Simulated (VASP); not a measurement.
Wanted: the native input for a VASP 6.6.1 run.

```
Task                   : single point
Functional             : PBE
Potentials or basis    : VASP PAW PBE potentials, release 64 (Ga_d, As)
Cutoff                 : 400 eV
k mesh                 : 2 × 2 × 2, shifted
Occupations            : fermi-dirac, width 0.02 eV
Spin                   : no spin polarisation
Dipole correction      : no
Further INCAR settings : LREAL = Auto; ALGO = Normal; EDIFF = 1e-06; NBANDS = 86; ISYM = -1
```

The structure of GaAs lies in POSCAR:

```
GaAs
1.0
   -5.6537000000      5.6537000000      0.0000000000
    0.0000000000      5.6537000000     -5.6537000000
   -5.6537000000      0.0000000000     -5.6537000000
Ga As
8 8
Direct
   -0.0026889471      0.4992632259      0.5027805685
   -0.0003090896     -0.0069528804      0.5044431965
    0.0012655429      0.5112837611     -0.0134989476
    0.0040609689      0.0069546492     -0.0046749032
    0.5118529459      0.4868892937      0.4930206767
    0.4973772043     -0.0188213913      0.5079547022
    0.4918050126      0.5054382086      0.0052261351
    0.4957916055      0.0124359269      0.0048170225
    0.3731641226      0.8639230946      0.3769701258
    0.3732596353      0.3678826255      0.3787857509
    0.3748066753      0.8790157773      0.8863550418
    0.3795480836      0.3842715390      0.8668935387
    0.8726730283      0.8740454039      0.3692379327
    0.8859828962      0.3720366309      0.3629139325
    0.8749605568      0.8818341086      0.8770243380
    0.8663909475      0.3802562039      0.8817557529
```

This cell differs from its parent crystal: dynamics (nve) at 200 K, volume x 1.0, from the last frame before.

One way to write it, as run:

INCAR

```
SYSTEM = GaAs
PREC     = Accurate       ! precision mode
ENCUT    = 400            ! plane-wave cutoff, eV
EDIFF    = 1E-6           ! SCF threshold, eV
ISMEAR   = -1             ! smearing method
SIGMA    = 0.02           ! smearing width, eV
LREAL    = Auto         
LASPH    = .True.         ! aspherical terms in the spheres
NELM     = 120            ! most SCF steps
ALGO     = Normal         ! electronic algorithm
ISIF     = 2              ! what is computed and relaxed
LWAVE    = .False.        ! write WAVECAR
LCHARG   = .False.        ! write CHGCAR
GGA      = PE             ! functional
NBANDS   = 86             ! bands
GGA_COMPAT= .False.      
ISYM     = -1
```

KPOINTS

```
explicit points
4
Reciprocal
  0.25000000   0.25000000   0.25000000 2
  0.25000000   0.25000000   0.75000000 2
  0.25000000   0.75000000   0.25000000 2
  0.25000000   0.75000000   0.75000000 2
```

Potentials or basis: VASP PAW PBE potentials, release 64 (Ga_d, As).

Launch:

```bash
$ cat potpaw_PBE.64/Ga_d/POTCAR potpaw_PBE.64/As/POTCAR > POTCAR
$ mpirun -np 1 vasp_std > vasp.out
```

Results of the run:

| Item | Value |
| --- | --- |
| Pressure | 3.2 GPa |
| Largest force | 0.543 eV/Å |
| Band gap on the k mesh | 1.32 eV |

Caveat: the cell stands under pressure; the atoms stand as in a frame of molecular dynamics; a shifted mesh leaves out Γ, where band edges can lie.

It took 3.3 min on 1 thread of Intel(R) Xeon(R) Platinum 8488C (Sapphire Rapids), with other jobs on the host, peak memory 0.4 GiB.
